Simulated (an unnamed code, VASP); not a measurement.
**Be3S3O2: VASP beside the unnamed code**

```
Be S O
1.0
     0.01311    3.35520    0.00340
     3.33186    0.01311   -0.02465
     1.80076    1.66648  -17.63687
Be S O
6 6 4
Direct
  0.08374 0.07553 0.88162
  0.94101 0.94388 0.10912
  0.19333 0.26232 0.58493
  0.80789 0.76609 0.42637
  0.39592 0.41631 0.23548
  0.61345 0.61976 0.76987
  0.21619 0.12793 0.70292
  0.82076 0.87546 0.29007
  0.28366 0.34126 0.42100
  0.68032 0.65596 0.58580
  0.46278 0.49657 0.05320
  0.55058 0.54700 0.96287
  0.56984 0.08836 0.82545
  0.10218 0.59117 0.83143
  0.38335 0.89062 0.16912
  0.86645 0.47016 0.16868
```

Alike in both runs: task single point; functional revPBE; k mesh 5 × 5 × 1; occupations gaussian, width 0.0769 eV; no spin polarisation.

```csv
,VASP,unnamed code
version,VASP 6.6.1,unnamed code
potentials or method,"VASP PAW PBE potentials, release 64 (Be, S, O), cutoff 600 eV",PAW plane waves
valence electrons in the cell,72,72
```

VASP gave:

```
pressure (GPa)                                                : 4.7
traceless stress, the component that is largest in VASP (GPa) : 23.27
rms of the force components (eV/Å)                            : 4.217
```

Q: What did the unnamed code give for the same quantities?

A: Pressure (GPa): 5.3; traceless stress, the component that is largest in VASP (GPa): 24.21; rms of the force components (eV/Å): 4.438.

VASP's potentials were made for PBE, not for revPBE. Atom by atom the forces differ by 0.228 eV/Å (rms over components).

The k mesh is coarse, so the values compare programs but aren't converged.
